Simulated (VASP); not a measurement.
# PbF2 (P-3m1) in VASP: notebook

The runs below take PbF2 through single point, relaxation of cell and atoms, with PBEsol.

Program: VASP 6.6.1. These are calculated values, not measurements. Logs are shortened: lines on timing, memory, paths and dates and some standing lists are left out, and cuts for length are marked.

### Step 1. The cell of the first run

Symmetry: P-3m1, No. 164, trigonal system. The conventional cell has a = 3.914 Å, b = 3.914 Å, c = 4.641 Å, α = 90.00°, β = 90.00°, γ = 120.00°. Pb (site symmetry -3m) has 6 F at 2.47 Å within 3.3 Å. F (site symmetry 3m) has 3 Pb at 2.47 Å and 3 F at 3.01 Å within 3.3 Å.

### Step 2. Single point, PBEsol

File INCAR:

```
ALGO = Normal ; EDIFF = 1E-7
ENCUT = 520 ; GGA = PS
ISIF = 2 ; ISMEAR = 0
LASPH = T ; LCHARG = T
LELF = T ; LREAL = F
LVHAR = T ; LWAVE = F
NBANDS = 21 ; NELM = 60
PREC = Accurate ; SIGMA = 0.05
```

File KPOINTS:

```
k-points
0
Gamma
  12 12 6
```

File POSCAR:

```
PbF2
1.0
    3.9141950176      0.0000000000      0.0000000000
   -1.9570975088      3.3897923206      0.0000000000
    0.0000000000      0.0000000000      4.6411101203
Pb F
1 2
Direct
    0.0000000000      0.0000000000      0.0000000000
    0.3333333333      0.6666666667      0.2149639607
    0.6666666667      0.3333333333      0.7850360393
```

Potentials or basis: VASP PAW PBE potentials, release 64 (Pb_d, F).

On the command line:

```
cat potpaw_PBE.64/Pb_d/POTCAR potpaw_PBE.64/F/POTCAR > POTCAR
mpirun -np 1 vasp_std > vasp.out
```

OUTCAR:

```text
EDIFF = 1E-7
   ENCUT = 520
   GGA = PS
   ISIF = 2
   ISMEAR = 0
   LASPH = T
   LREAL = F
   NELM = 60
   PREC = Accurate

 ion  position               nearest neighbor table
   1  0.000  0.000  0.000-   2 2.47   3 2.47   2 2.47   3 2.47   3 2.47   2 2.47
   2  0.333  0.667  0.215-   1 2.47   1 2.47   1 2.47
   3  0.667  0.333  0.785-   1 2.47   1 2.47   1 2.47

  LATTYP: Found a hexagonal cell.
 ALAT       =     3.9141950176
 C/A-ratio  =     1.1857125410

  Lattice vectors:

 A1 = (   3.9141950176,   0.0000000000,   0.0000000000)
 A2 = (  -1.9570975088,   3.3897923206,   0.0000000000)
 A3 = (   0.0000000000,   0.0000000000,   4.6411101203)

Analysis of symmetry for initial positions (statically):
=====================================================================
 Subroutine PRICEL returns:
 Original cell was already a primitive cell.

 Routine SETGRP: Setting up the symmetry group for a
 hexagonal supercell.

 Subroutine GETGRP returns: Found 12 space group operations
 (whereof 12 operations were pure point group operations)
 out of a pool of 24 trial point group operations.

The static configuration has the point symmetry D_3d.

Analysis of symmetry for dynamics (positions and initial velocities):
=====================================================================
 Subroutine PRICEL returns:
 Original cell was already a primitive cell.

 Routine SETGRP: Setting up the symmetry group for a
 hexagonal supercell.

 Subroutine GETGRP returns: Found 12 space group operations
 (whereof 12 operations were pure point group operations)
 out of a pool of 24 trial point group operations.

The dynamic configuration has the point symmetry D_3d.

 Subroutine INISYM returns: Found 12 space group operations
 (whereof 12 operations are pure point group operations),
 and found     1 'primitive' translations

----------------------------------------------------------------------------------------

                                     Primitive cell

  volume of cell :      61.5797

  direct lattice vectors                    reciprocal lattice vectors
     3.914195018  0.000000000  0.000000000     0.255480372  0.147501662  0.000000000
    -1.957097509  3.389792321  0.000000000     0.000000000  0.295003323  0.000000000
     0.000000000  0.000000000  4.641110120     0.000000000  0.000000000  0.215465691

  length of vectors
     3.914195018  3.914195018  4.641110120     0.295003323  0.295003323  0.215465691

  position of ions in fractional coordinates (direct lattice)
     0.000000000  0.000000000  0.000000000
     0.333333333  0.666666667  0.214963961
     0.666666667  0.333333333  0.785036039

  ion indices of the primitive-cell ions
   primitive index   ion index
                 1           1
                 2           2
                 3           3

----------------------------------------------------------------------------------------

 KPOINTS: k-points

Automatic generation of k-mesh.
 Grid dimensions read from file:
 generate k-points for:   12   12    6

 Generating k-lattice:

  Cartesian coordinates                     Fractional coordinates (reciprocal lattice)
     0.021290031  0.012291805  0.000000000     0.083333333  0.000000000  0.000000000
     0.000000000  0.024583610  0.000000000     0.000000000  0.083333333  0.000000000
     0.000000000  0.000000000  0.035910949     0.000000000  0.000000000  0.166666667

  Length of vectors
     0.024583610  0.024583610  0.035910949

  Shift w.r.t. Gamma in fractional coordinates (k-lattice)
     0.000000000  0.000000000  0.000000000

 Subroutine IBZKPT returns following result:
 ===========================================

 Found    100 irreducible k-points:

 Following reciprocal coordinates:
            Coordinates               Weight
  0.000000  0.000000  0.000000      1.000000
  0.083333  0.000000  0.000000      6.000000
  0.166667  0.000000  0.000000      6.000000
  0.250000 -0.000000  0.000000      6.000000
  0.333333  0.000000  0.000000      6.000000
  0.416667  0.000000  0.000000      6.000000
[... 16 lines left out ...]
  0.166667  0.000000  0.166667      6.000000
  0.000000  0.166667  0.166667      6.000000
 [... further k-points ...]
   k-points           NKPTS =    100   k-points in BZ     NKDIM =    100   number of bands    NBANDS=     21
   number of dos      NEDOS =    301   number of ions     NIONS =      3
   total plane-waves  NPLWV =  32400
   dimension x,y,z NGX =    30 NGY =   30 NGZ =   36
   dimension x,y,z NGXF=    60 NGYF=   60 NGZF=   72
   ions per type =               1   2
   NGX,Y,Z   is equivalent  to a cutoff of  12.74, 12.74, 12.90 a.u.
   NGXF,Y,Z  is equivalent  to a cutoff of  25.48, 25.48, 25.79 a.u.
 SYSTEM =  unknown system
   PREC   = accura    normal or accurate (medium, high low for compatibility)
   ISTART =      0    job   : 0-new  1-cont  2-samecut
   ICHARG =      2    charge: 1-file 2-atom 10-const
   ISPIN  =      1    spin polarized calculation?
   LNONCOLLINEAR =      F non collinear calculations
   LSORBIT =      F    spin-orbit coupling
   LASPH  =      T    aspherical Exc in radial PAW
   ENCUT  =  520.0 eV  38.22 Ry    6.18 a.u.   7.28  7.28  8.63*2*pi/ulx,y,z
   NELM   =     60;   NELMIN=  2; NELMDL= -5     # of ELM steps
   EDIFF  = 0.1E-06   stopping-criterion for ELM
   LREAL  =      F    real-space projection
   EDIFFG = 0.1E-05   stopping-criterion for IOM
   NSW    =      0    number of steps for IOM
   IBRION =     -1    ionic relax: 0-MD 1-quasi-New 2-CG
   NFREE  =      0    steps in history (QN), initial steepest desc. (CG)
   ISIF   =      2    stress and relaxation
   ISYM   =      2    0-nonsym 1-usesym 2-fastsym
   POTIM  = 0.5000    time-step for ionic-motion
   TEBEG  =    0.0;   TEEND  =   0.0 temperature during run
   PSTRESS=    0.0 pullay stress
   NELECT =      28.0000    total number of electrons
   NUPDOWN=      -1.0000    fix difference up-down
   EMIN   =  10.00;   EMAX   =-10.00  energy-range for DOS
   EFERMI =   0.00;   METHOD = LEGACY
   ISMEAR =     0;   SIGMA  =   0.05  broadening in eV -4-tet -1-fermi 0-gaus
   EFERMI_NEDOS =   21; number of points for ismear=-14 and -15
   IALGO  =     38    algorithm
   IMIX   =      4    mixing-type and parameters
     AMIX     =   0.40;   BMIX     =  1.00
     AMIX_MAG =   1.60;   BMIX_MAG =  1.00
  volume/ion in A,a.u.               =      20.53       138.52
  Fermi-wavevector in a.u.,A,eV,Ry     =   1.258872  2.378924 21.561964  1.584760
  Thomas-Fermi vector in A             =   2.392460
   LORBIT       =      0    0 simple, 1 ext, 2 COOP (PROOUT), +10 PAW based schemes
   GGA     = PS    functional components
   LHFCALC =     F    Hartree Fock is set to
   AEXX    =    0.0000 exact exchange contribution
   IVDW    =     0    specifies the selected vdW correction
   LEPSILON=     F    determine dielectric tensor
   LRPA    =     F    only Hartree local field effects (RPA)
 non-spin polarized calculation
 Gauss-broadening in eV      SIGMA  =   0.05
  energy-cutoff  :      520.00
  volume of cell :       61.58
 maximum number of plane-waves:      1691
 NGX is ok and might be reduce to    30

 number of electron      27.9999985 magnetization

 Free energy of the ion-electron system (eV)
  ---------------------------------------------------
  ext. energy  EPLUGINS =         0.00000000
  ---------------------------------------------------
  free energy    TOTEN  =       -14.45046661 eV

  energy without entropy =      -14.45046661  energy(sigma->0) =      -14.45046661

 E-fermi :   0.9390     XC(G=0):  -8.6579

 val. band max:        0.7176793055   @ k =   0.3333   0.3333   0.5000
 cond. band min:       3.4720771788   @ k =   0.0000   0.0000   0.5000
 fundamental gap:      2.7543978732
 Fermi energy:         0.9390024013

 k-point     1 :       0.0000    0.0000    0.0000
  band No.  band energies     occupation
      1     -20.4139      2.00000
      2     -19.9820      2.00000
      3     -14.1753      2.00000
      4     -14.1246      2.00000
      5     -14.1246      2.00000
      6     -14.0741      2.00000
[... 13 lines left out ...]
     20      15.0188      0.00000
     21      15.7766      0.00000

 k-point     2 :       0.0833    0.0000    0.0000
  band No.  band energies     occupation
      1     -20.4012      2.00000
      2     -19.9917      2.00000
      3     -14.1734      2.00000
      4     -14.1222      2.00000
      5     -14.1077      2.00000
      6     -14.0742      2.00000
[... 13 lines left out ...]
     20      14.2146      0.00000
     21      15.8661      0.00000

 k-point     3 :       0.1667    0.0000    0.0000
  band No.  band energies     occupation
      1     -20.3667      2.00000
      2     -20.0192      2.00000
      3     -14.1689      2.00000
      4     -14.1194      2.00000
      5     -14.0890      2.00000
      6     -14.0542      2.00000
[... 13 lines left out ...]
     20      14.7111      0.00000
     21      16.1293      0.00000

 k-point     4 :       0.2500   -0.0000    0.0000
  band No.  band energies     occupation
      1     -20.3175      2.00000
      2     -20.0576      2.00000
      3     -14.1645      2.00000
      4     -14.1202      2.00000
      5     -14.0927      2.00000
      6     -14.0280      2.00000
[... 13 lines left out ...]
     20      14.4835      0.00000
     21      16.3838      0.00000

 k-point     5 :       0.3333    0.0000    0.0000
  band No.  band energies     occupation
      1     -20.2641      2.00000
      2     -20.0987      2.00000
      3     -14.1630      2.00000
      4     -14.1231      2.00000
      5     -14.0958      2.00000
      6     -13.9993      2.00000
[... 13 lines left out ...]
     20      13.7783      0.00000
     21      16.0543      0.00000
[... 382 lines left out ...]
     20      14.6627      0.00000
     21      15.5086      0.00000

 k-point    22 :       0.0000    0.0833    0.1667
  band No.  band energies     occupation
      1     -20.3907      2.00000
      2     -20.0021      2.00000
      3     -14.1687      2.00000
      4     -14.1229      2.00000
      5     -14.1082      2.00000
      6     -14.0743      2.00000
[... 13 lines left out ...]
     20      14.4632      0.00000
     21      15.4967      0.00000

 k-point    23 :       0.1667    0.0000    0.1667
  band No.  band energies     occupation
      1     -20.3565      2.00000
      2     -20.0293      2.00000
      3     -14.1644      2.00000
      4     -14.1199      2.00000
      5     -14.0894      2.00000
      6     -14.0542      2.00000
[... 13 lines left out ...]
     20      15.2610      0.00000
     21      15.6350      0.00000

 k-point    24 :       0.0000    0.1667    0.1667
  band No.  band energies     occupation
      1     -20.3577      2.00000
      2     -20.0279      2.00000
      3     -14.1647      2.00000
      4     -14.1202      2.00000
      5     -14.0895      2.00000
      6     -14.0541      2.00000
[... 13 lines left out ...]
     20      14.8305      0.00000
     21      15.5534      0.00000

 [... further k-points ...]

------------------------ aborting loop because EDIFF is reached ----------------------------------------

  FORCE on cell =-STRESS in cart. coord.  units (eV):
  Direction    XX          YY          ZZ          XY          YZ          ZX
  --------------------------------------------------------------------------------------
  -------------------------------------------------------------------------------------
  Total       -0.0472659     -0.0472659     -0.0958296      0.0000000      0.0000000      0.0000000
  in kB       -1.2297623     -1.2297623     -2.4932912      0.0000000      0.0000000      0.0000000
  external PRESSURE =      -1.6509386 kB  Pullay stress =       0.0000000 kB

 VOLUME and BASIS-vectors are now :
 -----------------------------------------------------------------------------
  energy-cutoff  :      520.00
  volume of cell :       61.58
      direct lattice vectors                 reciprocal lattice vectors
     3.914195018  0.000000000  0.000000000     0.255480372  0.147501662  0.000000000
    -1.957097509  3.389792321  0.000000000     0.000000000  0.295003323  0.000000000
     0.000000000  0.000000000  4.641110120     0.000000000  0.000000000  0.215465691

 POSITION                                       TOTAL-FORCE (eV/Angst)
 -----------------------------------------------------------------------------------
      0.00000      0.00000      0.00000         0.000000      0.000000      0.000000
     -0.00000      2.25986      0.99767        -0.000000     -0.000000      0.008224
      1.95710      1.12993      3.64344        -0.000000      0.000000     -0.008224
 -----------------------------------------------------------------------------------
    total drift:                                0.000000      0.000000     -0.000000

  FREE ENERGIE OF THE ION-ELECTRON SYSTEM (eV)
  ---------------------------------------------------
  free  energy   TOTEN  =       -14.4504666067 eV

  energy  without entropy=      -14.4504666067  energy(sigma->0) =      -14.45046661
```

Run time: 55 s. Hardware: 1 thread of Intel Xeon 6975P-C (Granite Rapids), shared host; peak memory 0.25 GiB.

What came out:

```yaml
Free_energy: -14.4505 eV
Pressure: -0.2 GPa
Largest_force: 0.008 eV/Å
Band_gap_on_the_k_mesh: 2.75 eV (least direct gap 3.92 eV)
```

Forces in eV/Å, atoms in the order of the input:
```
Pb   0.000  0.000  0.000
F    0.000  0.000  0.008
F    0.000  0.000 -0.008
```

Stress tensor (GPa, compression positive):
```
-0.12  0.00  0.00
 0.00 -0.12  0.00
 0.00  0.00 -0.25
```

Caveat: the PAW data sets were made with another functional, which shifts forces and pressure a little; spin-orbit coupling is left out, which moves the levels of the heavy elements. A k mesh can miss the band edges.

[end of part 1 of 2]
